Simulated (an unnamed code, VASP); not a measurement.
**One calculation of MgI2, two programs**

Contents of INCAR:

```
PREC = Accurate ; ENCUT = 520
EDIFF = 1E-8 ; ISMEAR = -1
SIGMA = 0.03 ; LREAL = F
LASPH = T ; NELM = 120
ALGO = Normal ; ISIF = 2
LWAVE = F ; LCHARG = F
GGA = PS ; LEFG = T
NBANDS = 15 ; GGA_COMPAT = F
```

KPOINTS

```
regular mesh
0
Gamma
  7 7 4
```

POSCAR

```
MgI2
1.0
    4.0706261190      0.0000000000      0.0000000000
   -2.0353130595      3.5252656283      0.0000000000
    0.0000000000      0.0000000000      6.8620000000
Mg I
1 2
Direct
    0.0000000000      0.0000000000      0.0000000000
    0.3333333333      0.6666666667      0.7576300000
    0.6666666667      0.3333333333      0.2423700000
```

Input for the unnamed code:

```yaml
crystal:
  lattice:
    - [4.070626119, 0.0, 0.0]
    - [-2.0353130595, 3.5252656283, 0.0]
    - [0.0, 0.0, 6.862]
  atoms:
    - { symbol: Mg, position: [0.0, 0.0, 0.0] }
    - { symbol: I, position: [0.3333333333, 0.6666666667, 0.75763] }
    - { symbol: I, position: [0.6666666667, 0.3333333333, 0.24237] }
kpoints:
  mp_grid: { grid: [7, 7, 4] }
scf:
  occupations: { method: fermi_dirac, width: 0.03 }
hamiltonian:
  xc: pbesol
  pseudopotentials: { kind: all_electron, datasets: crystal }
output:
  forces: true
  stress: true
  eigenvalues: true
  efg: { contact_densities: true }
```

Change from the starting cell: equal xx and yy strain of -2 %.

Alike in both runs: task electric field gradients; functional PBEsol; k mesh 7 × 7 × 4; occupations fermi-dirac, width 0.03 eV; no spin polarisation.

```csv
,VASP,unnamed code
version,VASP 6.6.1,unnamed code
potentials or method,"VASP PAW PBE potentials, release 64 (Mg, I), cutoff 520 eV","all-electron PAW with datasets made for the crystal, scalar-relativistic"
```

The unnamed code gave:

- gap on the k mesh at the Fermi level (eV): 3.55
- pressure (GPa): 1.1
- traceless stress, the component that is largest in VASP (GPa): -0.19
- rms of the force components (eV/Å): 0.054
- size of Vzz on the site where it differs most (V/Å²): 31.4

Problem. Which values does VASP return?

Solution. gap on the k mesh at the Fermi level (eV): 3.54; pressure (GPa): 1.1; traceless stress, the component that is largest in VASP (GPa): -0.19; rms of the force components (eV/Å): 0.053; size of Vzz on the site where it differs most (V/Å²): 30.3.

VASP's potentials were made for PBE, not for PBEsol. Atom by atom the forces differ by 0.001 eV/Å (rms over components). The unnamed code ran all-electron here, and VASP with PAW potentials.

Neither program's run includes spin-orbit coupling.

Cost of the runs:

|  | unnamed code | VASP |
| --- | --- | --- |
| wall time | 11 s | not given |
| run on | 1 thread | 1 core |
| processor | Arm Neoverse V1 | Intel Xeon Platinum 8488C (Sapphire Rapids) |
| launch command | `dft run input.yaml --threads 1 --pin off --max-ram 4096MiB --backend cpu --events-out ev --progress --plain --runs-dir out` | `mpirun -np 1 vasp_std > vasp.out` |

Each run was timed once on a shared host, so it is rough. A time includes anything else that the run computed. The unnamed code was a development build. These times show the scale of the cost.
